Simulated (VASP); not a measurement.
Runs of VASP 6.6.1 on TiS2. Symmetry: P-3m1, No. 164, trigonal system. The conventional cell has a = 3.412 Å, b = 3.412 Å, c = 5.695 Å, α = 90.00°, β = 90.00°, γ = 120.00°. Within 3.2 Å of Ti (site symmetry -3m) lie 6 S at 2.43 Å. S (site symmetry 3m) has 3 Ti at 2.43 Å within 3.2 Å. 

```csv
level,k mesh,cutoff (eV),smearing,grid for exact exchange (PRECFOCK),share of exact exchange,screening parameter,gap on the mesh (eV),pressure (GPa),largest force (eV/Å)
PBEsol-based screened hybrid with 25 % exact exchange,5 × 5 × 3,400,fermi-dirac 0.05 eV,Normal,0.25,0.207 1/Å,0.57,-4.0,0.62
PBE-based screened hybrid with 25 % exact exchange,5 × 5 × 3,400,fermi-dirac 0.05 eV,Normal,0.25,0.3 1/Å,0.48,-1.2,0.50
r2SCAN0,5 × 5 × 3,440,fermi-dirac 0.05 eV,Normal,0.25,-,1.56,(b),0.59
PBEsol+D3(BJ),9 × 9 × 5,500,tetrahedron,-,-,-,(a),-6.3,0.28
HSE06,5 × 5 × 3,400,fermi-dirac 0.05 eV,Normal,0.25,0.2079 1/Å,0.64,-1.4,0.52
```

Alike in all rows: task single point; potentials or basis VASP PAW PBE potentials, release 64 (Ti_sv, S); no spin polarisation; cell as given.

Question: Fill in the values left out.

Answer: (a) none; (b) -1.5.

Caveats: some runs use coarse meshes; the PAW data sets were made with another functional, which shifts forces and pressure a little; the cell stands under tension (at least some runs); tetrahedron occupations give inexact forces and stress in metals (at least some runs).

A k mesh can miss the band edges.

Run times: 5 timed runs behind this (inputs of 3 atoms) took 2.1 to 24 min of wall time each (median 9.6 min), on one MPI rank of AMD EPYC 7571 or virtual AMD Turin. Among them: PBEsol+D3(BJ) single point, 2.1 min; r2SCAN0 single point, 21 min; HSE06 single point, 24 min. Launch command: `mpirun -np 1 vasp_std > vasp.out`. Each time covers all that its run computed. The hosts were shared, so the times are rough.
